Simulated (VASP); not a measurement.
Runs of VASP 6.6.1 on C. The structure is that of space group Fd-3m (No. 227), or close to it. The cells are those of the table. 

```tsv
task	level	potentials or basis	cell	k mesh	cutoff (eV)	grid for exact exchange (PRECFOCK)	share of exact exchange	gap on the mesh (eV)	pressure (GPa)	relaxed volume (Å³/atom)
relaxation of cell and atoms	PBEsol	VASP PAW PBE potentials, release 64 (C)	relaxed from a = 2.522 Å, angles 60.0°, 2 atoms	13 × 13 × 13	600	-	-	(a)	0.0	5.62
single point	PBEsol	VASP PAW PBE potentials, release 64 (C)	a = 2.513 Å, angles 60.0°, 2 atoms	13 × 13 × 13	600	-	-	4.04	0.4	-
single point	r2SCANh	VASP PAW PBE potentials, release 64 (C_h)	a = 2.525 Å, angles 60.0°, 2 atoms	9 × 9 × 9	1060	Normal	0.1	5.08	(b)	-
single point	LDA	VASP PAW LDA potentials, release 64 (C)	a = 2.497 Å, angles 60.0°, 2 atoms	13 × 13 × 13	600	-	-	(c)	0.9	-
relaxation of cell and atoms	LDA	VASP PAW LDA potentials, release 64 (C)	relaxed from a = 2.522 Å, angles 60.0°, 2 atoms	13 × 13 × 13	600	-	-	4.17	-0.1	5.52
```

Alike in all rows: no spin polarisation; smearing fermi-dirac 0.01 eV.

**Question.** Fill in the values left out.

**Answer.** (a) 4.03; (b) -7.9; (c) 4.18.

Caveats: an odd mesh through Γ misses points on the zone boundary, where band edges can lie; the PAW data sets were made with another functional, which shifts forces and pressure a little (at least some runs); the cell stands under tension (at least some runs).

Wall-clock times with 2 atoms in the input: LDA single point, 5.6 s; PBEsol single point, 6.1 s; LDA cell relaxation, 8.6 s; PBEsol cell relaxation, 10 s; r2SCANh single point, 52 min. They ran on one MPI rank of Intel Xeon Platinum 8259CL (Skylake/Cascade Lake) or Intel Xeon Platinum 8488C (Sapphire Rapids). Launch command: `mpirun -np 1 vasp_std > vasp.out`. The times give a sense of scale, and aren't a controlled comparison. The hosts were shared with other jobs.
